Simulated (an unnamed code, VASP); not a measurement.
Rb: VASP beside the unnamed code

File INCAR:

```
SYSTEM = Rb
ALGO     = Fast           ! electronic algorithm
EDIFF    = 1E-7           ! SCF threshold, eV
ENCUT    = 520            ! plane-wave cutoff, eV
GGA      = PS             ! functional
ISIF     = 2              ! what is computed and relaxed
ISMEAR   = 0              ! smearing method
LASPH    = .TRUE.         ! aspherical terms in the spheres
LCHARG   = .TRUE.         ! write CHGCAR
LELF     = .TRUE.         ! ELF
LREAL    = .FALSE.        ! projectors in reciprocal space
LVHAR    = .TRUE.       
LWAVE    = .FALSE.        ! write WAVECAR
NBANDS   = 10             ! bands
NELM     = 80             ! most SCF steps
PREC     = Accurate       ! precision mode
SIGMA    = 0.15           ! smearing width, eV
```

KPOINTS

```
k-points
0
G
  12 12 12
  0 0 0
```

Contents of POSCAR:

```
Rb
1.0
   -2.8060000000      2.5955500000      2.5955500000
    2.8060000000     -3.0164500000      3.0164500000
    2.8060000000      3.0164500000     -3.0164500000
Rb
1
Direct
    0.0000000000      0.0000000000      0.0000000000
```

Input for the unnamed code:

```yaml
crystal:
  lattice:
    - [-2.806, 2.59555, 2.59555]
    - [2.806, -3.01645, 3.01645]
    - [2.806, 3.01645, -3.01645]
  atoms:
    - { symbol: Rb, position: [0.0, 0.0, 0.0] }
basis:
  ecutwfc: 420
kpoints:
  mp_grid: { grid: [12, 12, 12] }
hamiltonian:
  xc: pbesol
scf:
  occupations: { method: gaussian, width: 0.15 }
output:
  forces: true
  stress: true
  eigenvalues: true
```

Change from the starting cell: strain -0.1500 x Voigt [0, 0, 0, 1, 0, 0], atoms carried along.

Alike in both runs: task single point; functional PBEsol; k mesh 12 × 12 × 12; occupations gaussian, width 0.15 eV; no spin polarisation.

|  | VASP | unnamed code |
| --- | --- | --- |
| version | VASP 6.6.1 | unnamed code |
| potentials or method | VASP PAW PBE potentials, release 64 (Rb_sv) | scalar-relativistic, plane waves, PAW |
| plane-wave cutoff (eV) | 520 | 420 |
| valence electrons in the cell | 9 | 9 |

```csv
,VASP,unnamed code,unnamed code less VASP
gap on the k mesh at the Fermi level (eV),none,none,-
pressure (GPa),0.0,0.0,0.00
"traceless stress, the component that is largest in VASP (GPa)",0.29,0.29,0.000
```

VASP's potentials were made for PBE, not for PBEsol. A gap of «none» marks a metal or a gap that the smearing closes. The functional is the same, so the differences come from potentials, cutoffs and numerics.

Cost of the runs:

|  | VASP | unnamed code |
| --- | --- | --- |
| wall time | not given | 12 s |
| run on | 1 core | 1 thread |
| processor | AMD EPYC 9R45 (Zen 5) | Arm Neoverse V1 |
| launch command | `mpirun -np 1 vasp_std > vasp.out` | `dft run input.yaml --threads 1 --pin off --max-ram 2560MiB --backend cpu --events-out ev --progress --plain --runs-dir out` |

Each run was timed once on a host shared with other jobs, which can slow it. A run may also have computed things that aren't shown. The unnamed code was a development build. These times show the scale of the cost.
